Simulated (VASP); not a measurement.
# C (Fd-3m) in VASP: a series of runs

C is run at these levels: r2SCAN; tasks: single point, relaxation of cell and atoms.

Everything below comes from runs of VASP 6.6.1. Logs are shortened: lines on timing, memory, paths and dates and some standing lists are left out, and cuts for length are marked.

### Step 1. The cell of the first run

The structure is cubic, space group Fd-3m (No. 227). Conventional cell: a = 3.560 Å, b = 3.560 Å, c = 3.560 Å, α = 90.00°, β = 90.00°, γ = 90.00°. C (site symmetry -43m) has 4 C at 1.54 Å within 2.1 Å.

### Step 2. Single point, r2SCAN

POSCAR reads:

```
C
1.0
    0.0000000000      1.7800947488      1.7800947488
    1.7800947488      0.0000000000      1.7800947488
    1.7800947488      1.7800947488      0.0000000000
C
2
Direct
    0.0000000000      0.0000000000      0.0000000000
    0.2500000000      0.2500000000      0.2500000000
```

INCAR.step1 reads:

```
ALGO = Normal
EDIFF = 1E-4
ENCUT = 520
GGA = PE
ISMEAR = 0
LASPH = True
LCHARG = False
LREAL = False
LWAVE = True
NBANDS = 11
NELM = 100
PREC = Accurate
SIGMA = 0.02
```

INCAR.step2 reads:

```
ALGO = Normal
EDIFF = 1E-6
ENCUT = 520
ISIF = 2
ISMEAR = 0
ISTART = 1
LASPH = True
LCHARG = False
LMIXTAU = True
LREAL = False
LWAVE = False
METAGGA = R2SCAN
NBANDS = 11
NELM = 100
PREC = Accurate
SIGMA = 0.02
```

KPOINTS reads:

```
k-points
0
Gamma
  12 12 12
```

Potentials or basis: VASP PAW PBE potentials, release 64 (C).

Command:

```
$ cat potpaw_PBE.64/C/POTCAR > POTCAR
$ cp INCAR.step1 INCAR
$ mpirun -np 1 vasp_std > vasp.out
$ cp INCAR.step2 INCAR
$ mpirun -np 1 vasp_std > vasp.out
```

OUTCAR:

```text
EDIFF = 1E-6
   ENCUT = 520
   ISIF = 2
   ISMEAR = 0
   ISTART = 1
   LASPH = True
   LREAL = False
   METAGGA = R2SCAN
   NELM = 100
   PREC = Accurate

 ion  position               nearest neighbor table
   1  0.000  0.000  0.000-   2 1.54   2 1.54   2 1.54   2 1.54
   2  0.250  0.250  0.250-   1 1.54   1 1.54   1 1.54   1 1.54

  LATTYP: Found a face centered cubic cell.
 ALAT       =     3.5601894976

  Lattice vectors:

 A1 = (   0.0000000000,   1.7800947488,   1.7800947488)
 A2 = (   1.7800947488,   0.0000000000,   1.7800947488)
 A3 = (   1.7800947488,   1.7800947488,   0.0000000000)

Analysis of symmetry for initial positions (statically):
=====================================================================
 Subroutine PRICEL returns:
 Original cell was already a primitive cell.

 Routine SETGRP: Setting up the symmetry group for a
 face centered cubic supercell.

 Subroutine GETGRP returns: Found 48 space group operations
 (whereof 24 operations were pure point group operations)
 out of a pool of 48 trial point group operations.

The static configuration has the point symmetry T_d .
 The point group associated with its full space group is O_h .

Analysis of symmetry for dynamics (positions and initial velocities):
=====================================================================
 Subroutine PRICEL returns:
 Original cell was already a primitive cell.

 Routine SETGRP: Setting up the symmetry group for a
 face centered cubic supercell.

 Subroutine GETGRP returns: Found 48 space group operations
 (whereof 24 operations were pure point group operations)
 out of a pool of 48 trial point group operations.

The dynamic configuration has the point symmetry T_d .
 The point group associated with its full space group is O_h .

 Subroutine INISYM returns: Found 48 space group operations
 (whereof 24 operations are pure point group operations),
 and found     1 'primitive' translations

----------------------------------------------------------------------------------------

                                     Primitive cell

  volume of cell :      11.2813

  direct lattice vectors                    reciprocal lattice vectors
     0.000000000  1.780094749  1.780094749    -0.280883925  0.280883925  0.280883925
     1.780094749  0.000000000  1.780094749     0.280883925 -0.280883925  0.280883925
     1.780094749  1.780094749  0.000000000     0.280883925  0.280883925 -0.280883925

  length of vectors
     2.517434136  2.517434136  2.517434136     0.486505229  0.486505229  0.486505229

  position of ions in fractional coordinates (direct lattice)
     0.000000000  0.000000000  0.000000000
     0.250000000  0.250000000  0.250000000

  ion indices of the primitive-cell ions
   primitive index   ion index
                 1           1
                 2           2

----------------------------------------------------------------------------------------

 KPOINTS: k-points

Automatic generation of k-mesh.
 Grid dimensions read from file:
 generate k-points for:   12   12   12

 Generating k-lattice:

  Cartesian coordinates                     Fractional coordinates (reciprocal lattice)
    -0.023406994  0.023406994  0.023406994     0.083333333  0.000000000  0.000000000
     0.023406994 -0.023406994  0.023406994     0.000000000  0.083333333  0.000000000
     0.023406994  0.023406994 -0.023406994     0.000000000  0.000000000  0.083333333

  Length of vectors
     0.040542102  0.040542102  0.040542102

  Shift w.r.t. Gamma in fractional coordinates (k-lattice)
     0.000000000  0.000000000  0.000000000

 Subroutine IBZKPT returns following result:
 ===========================================

 Found     72 irreducible k-points:

 Following reciprocal coordinates:
            Coordinates               Weight
  0.000000  0.000000  0.000000      1.000000
  0.083333  0.000000  0.000000      8.000000
  0.166667  0.000000  0.000000      8.000000
  0.250000  0.000000  0.000000      8.000000
  0.333333  0.000000  0.000000      8.000000
  0.416667  0.000000  0.000000      8.000000
[... 16 lines left out ...]
  0.500000  0.166667  0.000000     24.000000
 -0.416667  0.166667  0.000000     24.000000
 [... further k-points ...]
   k-points           NKPTS =     72   k-points in BZ     NKDIM =     72   number of bands    NBANDS=     11
   number of dos      NEDOS =    301   number of ions     NIONS =      2
   total plane-waves  NPLWV =   8000
   dimension x,y,z NGX =    20 NGY =   20 NGZ =   20
   dimension x,y,z NGXF=    40 NGYF=   40 NGZF=   40
   ions per type =               2
   NGX,Y,Z   is equivalent  to a cutoff of  13.21, 13.21, 13.21 a.u.
   NGXF,Y,Z  is equivalent  to a cutoff of  26.42, 26.42, 26.42 a.u.
 SYSTEM =  unknown system
   PREC   = accura    normal or accurate (medium, high low for compatibility)
   ISTART =      1    job   : 0-new  1-cont  2-samecut
   ICHARG =      0    charge: 1-file 2-atom 10-const
   ISPIN  =      1    spin polarized calculation?
   LNONCOLLINEAR =      F non collinear calculations
   LSORBIT =      F    spin-orbit coupling
   LASPH  =      T    aspherical Exc in radial PAW
   ENCUT  =  520.0 eV  38.22 Ry    6.18 a.u.   4.68  4.68  4.68*2*pi/ulx,y,z
   NELM   =    100;   NELMIN=  2; NELMDL=  0     # of ELM steps
   EDIFF  = 0.1E-05   stopping-criterion for ELM
   LREAL  =      F    real-space projection
   EDIFFG = 0.1E-04   stopping-criterion for IOM
   NSW    =      0    number of steps for IOM
   IBRION =     -1    ionic relax: 0-MD 1-quasi-New 2-CG
   NFREE  =      0    steps in history (QN), initial steepest desc. (CG)
   ISIF   =      2    stress and relaxation
   ISYM   =      2    0-nonsym 1-usesym 2-fastsym
   POTIM  = 0.5000    time-step for ionic-motion
   TEBEG  =    0.0;   TEEND  =   0.0 temperature during run
   PSTRESS=    0.0 pullay stress
   NELECT =       8.0000    total number of electrons
   NUPDOWN=      -1.0000    fix difference up-down
   EMIN   =  10.00;   EMAX   =-10.00  energy-range for DOS
   EFERMI =   0.00;   METHOD = LEGACY
   ISMEAR =     0;   SIGMA  =   0.02  broadening in eV -4-tet -1-fermi 0-gaus
   EFERMI_NEDOS =   21; number of points for ismear=-14 and -15
   IALGO  =     38    algorithm
   IMIX   =      4    mixing-type and parameters
     AMIX     =   0.40;   BMIX     =  1.00
     AMIX_MAG =   1.60;   BMIX_MAG =  1.00
  volume/ion in A,a.u.               =       5.64        38.07
  Fermi-wavevector in a.u.,A,eV,Ry     =   1.459884  2.758781 28.997574  2.131262
  Thomas-Fermi vector in A             =   2.576399
   LORBIT       =      0    0 simple, 1 ext, 2 COOP (PROOUT), +10 PAW based schemes
   METAGGA = R2SCAN    functional components
   LHFCALC =     F    Hartree Fock is set to
   AEXX    =    0.0000 exact exchange contribution
   IVDW    =     0    specifies the selected vdW correction
   LEPSILON=     F    determine dielectric tensor
   LRPA    =     F    only Hartree local field effects (RPA)
 non-spin polarized calculation
 Gauss-broadening in eV      SIGMA  =   0.02
  energy-cutoff  :      520.00
  volume of cell :       11.28
 maximum number of plane-waves:       313
   NGX =  9   NGY =  9   NGZ =  9

 number of electron       7.9999999 magnetization

 Free energy of the ion-electron system (eV)
  ---------------------------------------------------
  ext. energy  EPLUGINS =         0.00000000
  ---------------------------------------------------
  free energy    TOTEN  =       -19.65720964 eV

  energy without entropy =      -19.65720964  energy(sigma->0) =      -19.65720964

 E-fermi :   9.9649     XC(G=0): -14.2882

 val. band max:        9.7931657601   @ k =   0.0000   0.0000   0.0000
 cond. band min:      14.1485992505   @ k =   0.3333   0.3333   0.0000
 fundamental gap:      4.3554334904
 Fermi energy:         9.9649367648

 k-point     1 :       0.0000    0.0000    0.0000
  band No.  band energies     occupation
      1     -12.9787      2.00000
      2       9.7932      2.00000
      3       9.7932      2.00000
      4       9.7932      2.00000
      5      15.6439      0.00000
      6      15.6439      0.00000
      7      15.6439      0.00000
      8      23.7437      0.00000
      9      30.2629      0.00000
     10      37.2425      0.00000
     11      37.2425      0.00000

 k-point     2 :       0.0833    0.0000    0.0000
  band No.  band energies     occupation
      1     -12.7770      2.00000
      2       8.4709      2.00000
      3       9.4461      2.00000
      4       9.4461      2.00000
      5      16.0993      0.00000
      6      16.0993      0.00000
      7      16.4185      0.00000
      8      23.9439      0.00000
      9      30.6080      0.00000
     10      35.1824      0.00000
     11      35.1824      0.00000

 k-point     3 :       0.1667    0.0000    0.0000
  band No.  band energies     occupation
      1     -12.1746      2.00000
      2       5.7686      2.00000
      3       8.6956      2.00000
      4       8.6956      2.00000
      5      17.0846      0.00000
      6      17.0846      0.00000
      7      17.5689      0.00000
      8      24.5183      0.00000
      9      31.3274      0.00000
     10      33.5364      0.00000
     11      33.5364      0.00000
[... 267 lines left out ...]
 k-point    23 :       0.5000    0.1667    0.0000
  band No.  band energies     occupation
      1      -6.9804      2.00000
      2      -2.9347      2.00000
      3       4.4646      2.00000
      4       5.5655      2.00000
      5      17.2582      0.00000
      6      21.1225      0.00000
      7      21.6052      0.00000
      8      24.9745      0.00000
      9      31.1817      0.00000
     10      35.0915      0.00000
     11      37.7218      0.00000

 k-point    24 :      -0.4167    0.1667    0.0000
  band No.  band energies     occupation
      1      -6.5512      2.00000
      2      -3.4547      2.00000
      3       3.9523      2.00000
      4       5.9664      2.00000
      5      17.7209      0.00000
      6      20.5936      0.00000
      7      21.5820      0.00000
      8      26.2490      0.00000
      9      30.4196      0.00000
     10      35.1273      0.00000
     11      35.9035      0.00000

 [... further k-points ...]

------------------------ aborting loop because EDIFF is reached ----------------------------------------

  FORCE on cell =-STRESS in cart. coord.  units (eV):
  Direction    XX          YY          ZZ          XY          YZ          ZX
  --------------------------------------------------------------------------------------
  -------------------------------------------------------------------------------------
  Total        0.0813971      0.0813971      0.0813971     -0.0000000      0.0000000     -0.0000000
  in kB       11.5600618     11.5600618     11.5600618     -0.0000000      0.0000000     -0.0000000
  external PRESSURE =      11.5600618 kB  Pullay stress =       0.0000000 kB

 VOLUME and BASIS-vectors are now :
 -----------------------------------------------------------------------------
  energy-cutoff  :      520.00
  volume of cell :       11.28
      direct lattice vectors                 reciprocal lattice vectors
     0.000000000  1.780094749  1.780094749    -0.280883925  0.280883925  0.280883925
     1.780094749  0.000000000  1.780094749     0.280883925 -0.280883925  0.280883925
     1.780094749  1.780094749  0.000000000     0.280883925  0.280883925 -0.280883925

 POSITION                                       TOTAL-FORCE (eV/Angst)
 -----------------------------------------------------------------------------------
      0.00000      0.00000      0.00000        -0.000000     -0.000000     -0.000000
      0.89005      0.89005      0.89005         0.000000      0.000000      0.000000
 -----------------------------------------------------------------------------------
    total drift:                                0.000000      0.000000      0.000000

  FREE ENERGIE OF THE ION-ELECTRON SYSTEM (eV)
  ---------------------------------------------------
  free  energy   TOTEN  =       -19.6572096429 eV

  energy  without entropy=      -19.6572096429  energy(sigma->0) =      -19.65720964
```

Wall time 24 s (1 thread of Intel Xeon 6975P-C, shared host); peak memory 0.12 GiB.

Results:

| Quantity | Value |
| --- | --- |
| Free energy | -19.6572 eV |
| Pressure | 1.2 GPa |
| Band gap on the k mesh | 4.36 eV, indirect (least direct gap 5.85 eV) |

Caveat: the PAW data sets were made with another functional, which shifts forces and pressure a little. r2SCAN opens gaps a little over a GGA but as a rule still falls short of measured ones.

[end of part 1 of 2]
